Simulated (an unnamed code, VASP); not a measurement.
**Two plane-wave programs on Cd2Se**

```xyz
3
Lattice="4.0254 0.0000 0.0000 -2.0127 3.4861 0.0000 0.0000 0.0000 5.9012" Properties=species:S:1:pos:R:3 pbc="T T T"
Cd    2.0127    1.1620    3.4152
Cd    0.0000    2.3241    5.5042
Se    0.0000    2.3241    2.1581
```

Alike in both runs: task single point; functional PBEsol; k mesh 12 × 12 × 6; occupations gaussian, width 0.01 eV; no spin polarisation.

|  | VASP | unnamed code |
| --- | --- | --- |
| version | VASP 6.6.1 | unnamed code |
| potentials or method | VASP PAW PBE potentials, release 64 (Cd, Se) | scalar-relativistic, plane waves, PAW |
| plane-wave cutoff (eV) | 520 | 420 |
| valence electrons in the cell | 30 | 56 |

The unnamed code gave:

| Property | Result |
| --- | --- |
| gap on the k mesh at the Fermi level (eV) | 0.06 |
| least direct gap on the mesh (eV) | 0.44 |
| pressure (GPa) | -0.2 |
| traceless stress, the component that is largest in VASP (GPa) | 0.02 |
| rms of the force components (eV/Å) | 0.214 |

Question: Estimate VASP's values.

Answer: gap on the k mesh at the Fermi level (eV): 0.06; least direct gap on the mesh (eV): 0.44; pressure (GPa): 0.1; traceless stress, the component that is largest in VASP (GPa): 0.11; rms of the force components (eV/Å): 0.228.

VASP's potentials were made for PBE, not for PBEsol. Atom by atom the forces differ by 0.015 eV/Å (rms over components). VASP's potentials hold 30 valence electrons a cell and the unnamed code's 56, so a difference there can come from the potentials and not from the codes.

Cost of the runs:

|  | VASP | unnamed code |
| --- | --- | --- |
| wall time | not given | 20 s |
| run on | 1 core | 1 thread |
| processor | AMD EPYC 9R45 (Zen 5) | not recorded |
| launch command | `mpirun -np 1 vasp_std > vasp.out` | `dft run input.yaml --threads 1 --pin off --max-ram 1331MiB --backend cpu --events-out ev --progress --plain --runs-dir out` |

Each run was timed once on a host shared with other jobs, which can slow it. A run may also have computed things that aren't shown. The unnamed code was a development build.
